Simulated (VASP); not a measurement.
# CuI (F-43m) in VASP: vibrations by perturbation theory with LDA

Aim: the vibrations by perturbation theory of CuI with LDA.

All numbers are computed with VASP 6.6.1; they aren't measurements. Logs are shortened: lines on timing, memory, paths and dates and some standing lists are left out, and cuts for length are marked.

### 1 The cell of the first run

It takes space group F-43m (No. 216, cubic). Conventional cell: a = 5.901 Å, b = 5.901 Å, c = 5.901 Å, α = 90.00°, β = 90.00°, γ = 90.00°. Within 3.4 Å of Cu (site symmetry -43m) lie 4 I at 2.56 Å. I (site symmetry -43m) has 4 Cu at 2.56 Å within 3.4 Å.

### 2 Vibrations by perturbation theory, LDA (25.68 Å³/atom)

File INCAR:

```
PREC = Accurate
ENCUT = 600
EDIFF = 1E-8
ISMEAR = 0
SIGMA = 0.01
LREAL = False
LASPH = True
NELM = 120
ALGO = Normal
ISIF = 2
LWAVE = False
LCHARG = False
IBRION = 8
NSW = 1
LEPSILON = True
GGA_COMPAT = False
```

File KPOINTS:

```
regular mesh
0
Gamma
  8 8 8
```

File POSCAR:

```
CuI
1.0
    0.0000000000      2.9504525835      2.9504525835
    2.9504525835      0.0000000000      2.9504525835
    2.9504525835      2.9504525835      0.0000000000
Cu I
1 1
Direct
    0.2500000000      0.2500000000      0.2500000000
    0.0000000000      0.0000000000      0.0000000000
```

Potentials or basis: VASP PAW LDA potentials, release 64 (Cu, I).

Run with:

```bash
> cat potpaw_LDA.64/Cu/POTCAR potpaw_LDA.64/I/POTCAR > POTCAR
> mpirun -np 1 vasp_std > vasp.out
```

OUTCAR:

```text
PREC = Accurate
   ENCUT = 600
   EDIFF = 1E-8
   ISMEAR = 0
   LREAL = False
   LASPH = True
   NELM = 120
   ISIF = 2
   IBRION = 8
   NSW = 1
   LEPSILON = True

 ion  position               nearest neighbor table
   1  0.250  0.250  0.250-   2 2.56   2 2.56   2 2.56   2 2.56
   2  0.000  0.000  0.000-   1 2.56   1 2.56   1 2.56   1 2.56

  LATTYP: Found a face centered cubic cell.
 ALAT       =     5.9009051670

  Lattice vectors:

 A1 = (   0.0000000000,   2.9504525835,   2.9504525835)
 A2 = (   2.9504525835,   0.0000000000,   2.9504525835)
 A3 = (   2.9504525835,   2.9504525835,   0.0000000000)

Analysis of symmetry for initial positions (statically):
=====================================================================
 Subroutine PRICEL returns:
 Original cell was already a primitive cell.

 Routine SETGRP: Setting up the symmetry group for a
 face centered cubic supercell.

 Subroutine GETGRP returns: Found 24 space group operations
 (whereof 24 operations were pure point group operations)
 out of a pool of 48 trial point group operations.

The static configuration has the point symmetry T_d .

Analysis of symmetry for dynamics (positions and initial velocities):
=====================================================================
 Subroutine PRICEL returns:
 Original cell was already a primitive cell.

 Routine SETGRP: Setting up the symmetry group for a
 face centered cubic supercell.

 Subroutine GETGRP returns: Found 24 space group operations
 (whereof 24 operations were pure point group operations)
 out of a pool of 48 trial point group operations.

The dynamic configuration has the point symmetry T_d .

 Subroutine INISYM returns: Found 24 space group operations
 (whereof 24 operations are pure point group operations),
 and found     1 'primitive' translations

----------------------------------------------------------------------------------------

                                     Primitive cell

  volume of cell :      51.3684

  direct lattice vectors                    reciprocal lattice vectors
     0.000000000  2.950452584  2.950452584    -0.169465526  0.169465526  0.169465526
     2.950452584  0.000000000  2.950452584     0.169465526 -0.169465526  0.169465526
     2.950452584  2.950452584  0.000000000     0.169465526  0.169465526 -0.169465526

  length of vectors
     4.172570059  4.172570059  4.172570059     0.293522902  0.293522902  0.293522902

  position of ions in fractional coordinates (direct lattice)
     0.250000000  0.250000000  0.250000000
     0.000000000  0.000000000  0.000000000

  ion indices of the primitive-cell ions
   primitive index   ion index
                 1           1
                 2           2

----------------------------------------------------------------------------------------

 KPOINTS: regular mesh

Automatic generation of k-mesh.
 Grid dimensions read from file:
 generate k-points for:    8    8    8

 Generating k-lattice:

  Cartesian coordinates                     Fractional coordinates (reciprocal lattice)
    -0.021183191  0.021183191  0.021183191     0.125000000  0.000000000  0.000000000
[... 531 lines left out ...]

 Free energy of the ion-electron system (eV)
  ---------------------------------------------------
  ---------------------------------------------------
  free energy    TOTEN  =        -0.88356859 eV

  energy without entropy =       -0.88356859

------------------------ aborting loop because EDIFF is reached ----------------------------------------

--------------------------------------- Ionic step        2  -------------------------------------------

------------------------ aborting loop because EDIFF is reached ----------------------------------------

--------------------------------------- Ionic step        3  -------------------------------------------

------------------------ aborting loop because EDIFF is reached ----------------------------------------

 PIEZOELECTRIC TENSOR FIELD DIRECTION 3  (e Angst)
 -----------------------------------------------------------------------------
    -0.00298  0.99798  0.00000           (  0.00000 -0.09683  0.00000)
     0.99798 -0.00298  0.00000           ( -0.09683  0.00000  0.00000)
     0.00000  0.00000  0.00112           (  0.00000  0.00000 -0.00001)

 PIEZOELECTRIC TENSOR FIELD DIRECTION 3  (C/m^2)
 -----------------------------------------------------------------------------
    -0.00093  0.31127  0.00000
     0.31127 -0.00093  0.00000
     0.00000  0.00000  0.00035

--------------------------------------- Ionic step        4  -------------------------------------------

------------------------ aborting loop because EDIFF is reached ----------------------------------------

[... ionic steps 5 to 6 ...]

--------------------------------------- Ionic step        7  -------------------------------------------

 Free energy of the ion-electron system (eV)
  ---------------------------------------------------
  ---------------------------------------------------
  free energy    TOTEN  =        -0.07829246 eV

  energy without entropy =       -0.07829246

------------------------ aborting loop because EDIFF is reached ----------------------------------------

 INTERNAL STRAIN TENSOR  FOR ION    2  DIRECTION 1   (eV/Angst):
 -----------------------------------------------------------------------------
    -0.01703  0.00000  0.00000
     0.00000  0.01946  4.19634
     0.00000  4.19634  0.01946

 MACROSCOPIC STATIC DIELECTRIC TENSOR (including local field effects in DFT)
 ------------------------------------------------------
           6.948132     0.000000    -0.000000
          -0.000000     6.948132     0.000000
          -0.000000     0.000000     6.948132
 ------------------------------------------------------

 PIEZOELECTRIC TENSOR (including local field effects)  for field in x, y, z        (e  Angst)
          XX          YY          ZZ          XY          YZ          ZX
  --------------------------------------------------------------------------------
  x     0.00000     0.00000     0.00000     0.00000     1.03693     0.00000
  y    -0.00000    -0.00000    -0.00000     0.00000    -0.00000     1.03693
  z     0.00000     0.00000    -0.00000     1.03693     0.00000    -0.00000

 PIEZOELECTRIC TENSOR (including local field effects)  for field in x, y, z        (C/m^2)
          XX          YY          ZZ          XY          YZ          ZX
  --------------------------------------------------------------------------------
  x     0.00000     0.00000     0.00000     0.00000     0.32342     0.00000
  y    -0.00000    -0.00000    -0.00000     0.00000    -0.00000     0.32342
  z     0.00000     0.00000    -0.00000     0.32342     0.00000    -0.00000

 BORN EFFECTIVE CHARGES (including local field effects) (in |e|, cummulative output)
 ---------------------------------------------------------------------------------
 ion    1
    1     1.01778     0.00000     0.00000
    2    -0.00000     1.01778    -0.00000
    3    -0.00000    -0.00000     1.01778
 ion    2
    1    -1.01778    -0.00000    -0.00000
    2     0.00000    -1.01778     0.00000
    3     0.00000     0.00000    -1.01778

 INTERNAL STRAIN TENSOR FOR ION    2 for displacements in x,y,z  (eV/Angst):
          X           Y           Z          XY          YZ          ZX
  --------------------------------------------------------------------------------
  x     0.00000     0.00000     0.00000     0.00000     4.19634     0.00000
  y    -0.00000     0.00000    -0.00000     0.00000     0.00000     4.19634
  z     0.00000     0.00000     0.00000     4.19634     0.00000     0.00000

 SECOND DERIVATIVES (NOT SYMMETRIZED)
 ------------------------------------
               1X          1Y          1Z          2X          2Y          2Z
  1X    -3.402394    0.000000    0.000000    3.402394    0.000000    0.000000
  1Y     0.000000   -3.402394    0.000000    0.000000    3.402394    0.000000
  1Z     0.000000    0.000000   -3.402394    0.000000    0.000000    3.402394
  2X     3.405569    0.000000    0.000000   -3.405569    0.000000    0.000000
  2Y     0.000000    3.405569    0.000000    0.000000   -3.405569    0.000000
  2Z     0.000000    0.000000    3.405569    0.000000    0.000000   -3.405569

 Eigenvectors and eigenvalues of the dynamical matrix
 ----------------------------------------------------

   1 f  =    4.432200 THz    27.848336 2PiTHz  147.842291 cm-1    18.330100 meV
             X         Y         Z           dx          dy          dz
      1.475226  1.475226  1.475226     0.000000    0.000000    0.816168
      0.000000  0.000000  0.000000     0.000000    0.000000   -0.577815
[... 21 lines left out ...]
   6 f/i=    0.000975 THz     0.006125 2PiTHz    0.032515 cm-1     0.004031 meV
             X         Y         Z           dx          dy          dz
      1.475226  1.475226  1.475226     0.000000    0.000000   -0.577815
      0.000000  0.000000  0.000000     0.000000    0.000000   -0.816168

--------------------------------------------------------------------------------------------------------

 MACROSCOPIC STATIC DIELECTRIC TENSOR IONIC CONTRIBUTION
 ------------------------------------------------------
           1.071996    -0.000000     0.000000
          -0.000000     1.071996     0.000000
           0.000000     0.000000     1.071996
 ------------------------------------------------------

 ELASTIC MODULI CONTR FROM IONIC RELAXATION (kBar)
 Direction    XX          YY          ZZ          XY          YZ          ZX
 --------------------------------------------------------------------------------
 XX          -0.0000      0.0000     -0.0000      0.0000      0.0000      0.0000
 YY           0.0000     -0.0000     -0.0000      0.0000     -0.0000     -0.0000
 ZZ          -0.0000     -0.0000     -0.0000      0.0000     -0.0000      0.0000
 XY           0.0000      0.0000      0.0000   -174.6253     -0.0000      0.0000
 YZ           0.0000     -0.0000     -0.0000     -0.0000   -174.6253     -0.0000
 ZX           0.0000     -0.0000      0.0000      0.0000     -0.0000   -174.6253
 --------------------------------------------------------------------------------

 PIEZOELECTRIC TENSOR IONIC CONTR  for field in x, y, z        (C/m^2)
          XX          YY          ZZ          XY          YZ          ZX
  --------------------------------------------------------------------------------
  x     0.00000    -0.00000    -0.00000    -0.00000    -0.40712    -0.00000
  y     0.00000    -0.00000     0.00000    -0.00000     0.00000    -0.40712
  z     0.00000     0.00000     0.00000    -0.40712    -0.00000    -0.00000
```

Wall time 13 min (1 thread of Intel Xeon 8481C, shared host); peak memory 0.38 GiB.

What came out:

```
Electronic dielectric tensor (diagonal)                 : 6.95
Born charges (mean of the diagonal)                     : Cu +1.02; I -1.02 e
Highest phonon frequency at Γ, LO-TO splitting left out : 148 cm⁻¹
```

Phonon frequencies in cm⁻¹ (negative: imaginary):
```tsv
q point	frequencies
(0.000, 0.000, 0.000)	0 0 0 148 148 148
```

Electronic dielectric tensor:
```
6.95 0.00 0.00
0.00 6.95 0.00
0.00 0.00 6.95
```

Born effective charge tensors (e):
atom 1, Cu
```
1.02 0.00 0.00
0.00 1.02 0.00
0.00 0.00 1.02
```
atom 2, I
```
-1.02  0.00  0.00
 0.00 -1.02  0.00
 0.00  0.00 -1.02
```

Caveat: spin-orbit coupling is left out, which moves the levels of the heavy elements.
